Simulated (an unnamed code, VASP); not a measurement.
**Two plane-wave programs on W**

```
W
1.0
    -1.59178    1.59178   -1.59178
    -1.59178   -1.59178    1.59178
     0.00000   10.60976   10.60976
W
4
Direct
  0.00000 0.00000 0.52510
  0.50000 0.50000 0.07501
  0.00000 0.00000 0.22504
  0.50000 0.50000 0.37507
```

Alike in both runs: task single point; functional PBE; k mesh 22 × 22 × 7; occupations gaussian, width 0.15 eV; no spin polarisation.

```csv
,VASP,unnamed code
version,VASP 6.6.1,unnamed code
potentials or method,"VASP PAW PBE potentials, release 64 (W_sv)","scalar-relativistic, plane waves, PAW"
plane-wave cutoff (eV),520,420
valence electrons in the cell,56,56
```

The unnamed code gave:

| Quantity | Value |
| --- | --- |
| gap on the k mesh at the Fermi level (eV) | none |
| rms of the force components (eV/Å) | 0.382 |

**Question.** Estimate VASP's values.

**Answer.** gap on the k mesh at the Fermi level (eV): none; rms of the force components (eV/Å): 0.377.

Atom by atom the forces differ by 0.010 eV/Å (rms over components). A gap of «none» marks a metal or a gap that the smearing closes. With one functional, cell and mesh, what is left measures potentials, basis and numerics. The unnamed code's warnings: xc potential rough in thin density.

Neither program's run includes spin-orbit coupling.

Time and hardware:

- unnamed code: 54 s of wall time on 2 threads of an AMD EPYC 7R32 (Zen 2), started by `dft run input.yaml --threads 2 --pin off --max-ram 5120MiB --backend cpu --events-out ev --progress --plain --runs-dir out`.

Each run was timed once on a host shared with other jobs, which can slow it. A time includes anything else that the run computed. The unnamed code was a development build. These times show the scale of the cost.
